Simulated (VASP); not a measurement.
Wanted: the native input for a VASP 6.6.1 run.

```yaml
Task: single point
Functional: PBE
Potentials_or_basis: VASP PAW PBE potentials, release 64 (Br)
Cutoff: 500 eV
k_mesh: 12 × 12 × 12
Occupations: fermi-dirac, width 0.05 eV
Spin: no spin polarisation
Dipole_correction: no
Further_INCAR_settings: ALGO = Normal; EDIFF = 1e-06; NBANDS = 14
```

The structure of Br lies in POSCAR:

```
Br
1.0
    1.7947958538     -1.0362258694      2.9359607902
    0.0000000000      2.0724517387      2.9359607902
   -1.7947958538     -1.0362258694      2.9359607902
Br
2
Direct
    0.2500000000      0.2500000000      0.2500000000
   -0.2500000000     -0.2500000000     -0.2500000000
```

The input as run:

INCAR

```
SYSTEM = Br
PREC = Accurate
ENCUT = 500
EDIFF = 1E-6
ISMEAR = -1
SIGMA = 0.05
LREAL = .FALSE.
LASPH = .TRUE.
NELM = 120
ALGO = Normal
ISIF = 2
LWAVE = .FALSE.
LCHARG = .TRUE.
GGA = PE
LELF = .TRUE.
LVHAR = .TRUE.
NBANDS = 14
GGA_COMPAT = .FALSE.
```

KPOINTS

```
regular mesh
0
G
  12 12 12
  0 0 0
```

Potentials or basis: VASP PAW PBE potentials, release 64 (Br).

Run with:

```console
$ cat potpaw_PBE.64/Br/POTCAR > POTCAR
$ mpirun -np 1 vasp_std > vasp.out
```

It gave:

```yaml
Pressure: 80.7 GPa
Band_gap_on_the_k_mesh: zero (bands 7 and 8 overlap by 6.68 eV)
```

Caveat: the cell stands under pressure.

Run time: 63 s on 1 thread of Intel Xeon 8481C, with other jobs on the host, peak memory 0.21 GiB.
